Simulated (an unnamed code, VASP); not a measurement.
**Hf7GeO15 in VASP and in the unnamed code**

The input POSCAR:

```
Hf7GeO15
1.0
   -0.8929106200      5.2124939800      5.2775973300
    4.2687115500      0.0000000000      5.2725637200
    5.1616221700      5.2124939800     -0.0050336100
Hf Ge O
7 1 15
Direct
    0.4451743600      0.2622596900      0.0146784700
    0.9660288000      0.7630783300      0.5060666500
    0.0146616000      0.7784202300      0.9532668100
    0.5157972600      0.3028385800      0.4174333600
    0.0766898300      0.2144251500      0.4890816400
    0.5659761900      0.7302840600      0.9771381000
    0.9909329200      0.2272488200      0.0534455600
    0.4839309500      0.6921388800      0.5709251400
    0.1059924200      0.8645126100      0.6214003100
    0.6595634500      0.3314019500      0.0892641000
    0.1025867800      0.4133160400      0.1499305500
    0.7421023100      0.6282837300      0.6253507000
    0.3501362800      0.6530399100      0.9200490400
    0.8524100600      0.1720497800      0.3998129500
    0.3943541100      0.1219658000      0.3510082300
    0.9015869900      0.5882503100      0.8846940900
    0.3038993200      0.0301593300      0.0445171500
    0.0487468700      0.1399131900      0.7965132200
    0.5234109300      0.6254039400      0.2862234500
    0.1892216800      0.4733588300      0.4640235000
    0.6982072000      0.9745236500      0.9432083100
    0.4675815900      0.3687631200      0.6901575300
    0.9468094700      0.8819873200      0.2062607400
```

INCAR.step1

```
PREC     = Accurate       # precision mode
ENCUT    = 520            # plane-wave cutoff, eV
EDIFF    = 1E-5           # SCF threshold, eV
ISMEAR   = -1             # smearing method
SIGMA    = 0.01           # smearing width, eV
LREAL    = False          # projectors in reciprocal space
LASPH    = True           # aspherical terms in the spheres
NELM     = 120            # most SCF steps
ALGO     = Normal         # electronic algorithm
ISIF     = 2              # what is computed and relaxed
LWAVE    = True           # write WAVECAR
LCHARG   = False          # write CHGCAR
NBANDS   = 104            # bands
GGA      = PE             # functional
GGA_COMPAT= False
```

File INCAR.step2:

```
PREC     = Accurate       # precision mode
ENCUT    = 520            # plane-wave cutoff, eV
EDIFF    = 1E-6           # SCF threshold, eV
ISMEAR   = -1             # smearing method
SIGMA    = 0.01           # smearing width, eV
LREAL    = False          # projectors in reciprocal space
LASPH    = True           # aspherical terms in the spheres
NELM     = 120            # most SCF steps
ALGO     = Normal         # electronic algorithm
ISIF     = 2              # what is computed and relaxed
LWAVE    = False          # write WAVECAR
LCHARG   = False          # write CHGCAR
GGA      = PE             # functional
LHFCALC  = True           # exact exchange
AEXX     = 0.25           # exact-exchange fraction
PRECFOCK = Fast         
NBANDS   = 104            # bands
ISTART   = 1            
GGA_COMPAT= False
```

File KPOINTS:

```
Automatic mesh
0
Gamma
  1 1 1
```

Input for the unnamed code:

```yaml
crystal:
  lattice:
    - [-0.89291062, 5.21249398, 5.27759733]
    - [4.26871155, 0.0, 5.27256372]
    - [5.16162217, 5.21249398, -0.00503361]
  atoms:
    - { symbol: Hf, position: [0.44517434, 0.26225972, 0.0146785] }
    - { symbol: Hf, position: [0.9660288, 0.76307832, 0.50606667] }
    - { symbol: Hf, position: [0.01466158, 0.77842023, 0.95326682] }
    - { symbol: Hf, position: [0.51579729, 0.30283852, 0.41743338] }
    - { symbol: Hf, position: [0.07668979, 0.21442519, 0.48908167] }
    - { symbol: Hf, position: [0.56597621, 0.73028407, 0.97713806] }
    - { symbol: Ge, position: [0.48393097, 0.69213888, 0.57092506] }
    - { symbol: Hf, position: [0.99093291, 0.22724885, 0.05344557] }
    - { symbol: O, position: [0.10599242, 0.86451263, 0.62140032] }
    - { symbol: O, position: [0.65956345, 0.33140193, 0.08926411] }
    - { symbol: O, position: [0.10258674, 0.41331606, 0.14993057] }
    - { symbol: O, position: [0.74210232, 0.62828372, 0.62535066] }
    - { symbol: O, position: [0.35013626, 0.65303993, 0.92004904] }
    - { symbol: O, position: [0.85241007, 0.17204975, 0.39981297] }
    - { symbol: O, position: [0.3943541, 0.12196576, 0.35100827] }
    - { symbol: O, position: [0.901587, 0.58825034, 0.88469405] }
    - { symbol: O, position: [0.30389932, 0.03015932, 0.04451715] }
    - { symbol: O, position: [0.04874687, 0.13991322, 0.79651322] }
    - { symbol: O, position: [0.52341098, 0.62540391, 0.28622344] }
    - { symbol: O, position: [0.18922171, 0.47335886, 0.46402347] }
    - { symbol: O, position: [0.69820719, 0.9745237, 0.94320829] }
    - { symbol: O, position: [0.46758156, 0.3687631, 0.69015755] }
    - { symbol: O, position: [0.94680945, 0.88198734, 0.20626075] }
basis:
  ecutwfc: 420
  xc_grid: 2
hamiltonian:
  xc: pbe0
  pseudopotentials: { kind: paw, paw: { folder: soft_1 } }
kpoints:
  mp_grid: { grid: [1, 1, 1] }
scf:
  occupations: { method: fermi_dirac, width: 0.01 }
  max_iter: 120
output:
  forces: true
  eigenvalues: true
checkpoint:
  write: "../q0.top.pbe0.run"
  compress: false
  write_wavefunctions: false
  write_every: 100000
```

Alike in both runs: task single point; functional PBE0; k mesh 1 × 1 × 1; occupations fermi-dirac, width 0.01 eV; no spin polarisation.

```csv
,VASP,unnamed code
version,VASP 6.6.1,unnamed code
potentials or method,"VASP PAW PBE potentials, release 64 (Hf_pv, Ge_d, O)",plane-wave PAW DFT
plane-wave cutoff (eV),520,420
valence electrons in the cell,174,286
```

```csv
,VASP,unnamed code,unnamed code less VASP
gap on the k mesh at the Fermi level (eV),3.83,3.68,-0.155
rms of the force components (eV/Å),0.175,0.126,-0.0488
```

VASP's potentials hold 174 valence electrons a cell and the unnamed code's 286, so a difference there can come from the potentials and not from the codes. The unnamed code's warnings: gap may close across zone.

Spin-orbit coupling is off throughout.

Cost of the runs:

|  | VASP | unnamed code |
| --- | --- | --- |
| wall time | not given | 8.1 s |
| run on | 1 core | 2 threads |
| processor | Intel Xeon Platinum 8375C (Ice Lake) | AMD EPYC 7R13 (Zen 3) |
| GPUs | none | 1 NVIDIA H100 GPU |
| launch command | `mpirun -np 1 vasp_gam > vasp.out` | not recorded |

Each time is that of a single run on a shared host, so it is rough. A time includes anything else that the run computed. The unnamed code was a development build.
